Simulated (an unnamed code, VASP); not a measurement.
**One calculation of NiO, two programs**

```xyz
2
Lattice="0.0000 2.2835 2.2835 2.2835 0.0000 2.2835 2.2835 2.2835 0.0000" Properties=species:S:1:pos:R:3 pbc="T T T"
Ni    0.0000    0.0000    0.0000
O     1.1418    1.1418    1.1418
```

Alike in both runs: functional PBE-based screened hybrid with a share of 0.25 of exact exchange and HFSCREEN = 0.3; k mesh 5 × 5 × 5; occupations fermi-dirac, width 0.05 eV; collinear spin.

```csv
,VASP,unnamed code
version,VASP 6.6.1,unnamed code
potentials or method,"VASP PAW PBE potentials, release 64 (Ni_sv_GW, O)",unnamed-code PAW
plane-wave cutoff (eV),520,420
valence electrons in the cell,24,24
task,single point,band structure
```

The unnamed code gave:

| Item | Value |
| --- | --- |
| gap on the k mesh at the Fermi level (eV) | none |
| net moment per atom (μB) | 1.00 |
| size of the moment on the site where the two differ most (μB) | 1.67 |

Estimate VASP's values.

gap on the k mesh at the Fermi level (eV): none; net moment per atom (μB): 1.00; size of the moment on the site where the two differ most (μB): 1.71.

VASP's potentials were made for PBE, not for PBE-based screened hybrid. Site moments also hang on the region over which each program counts them. A gap of «none» marks a metal or a gap that the smearing closes.

The k mesh is coarse, so the values compare programs but aren't converged. Noted on the unnamed code's run: the magnetic or orbital state may not be the lowest.

Time and hardware:

|  | VASP | unnamed code |
| --- | --- | --- |
| wall time | not given | 46 s |
| run on | 1 core | 2 threads |
| processor | AMD EPYC 9R45 (Zen 5) | AMD EPYC 7R13 (Zen 3) |
| GPUs | none | 1 NVIDIA H100 GPU |
| launch command | `mpirun -np 1 vasp_std > vasp.out` | not recorded |

Each time is that of a single run on a host shared with other jobs, which can slow it. A time includes anything else that the run computed. The unnamed code was a development build. These times show the scale of the cost.
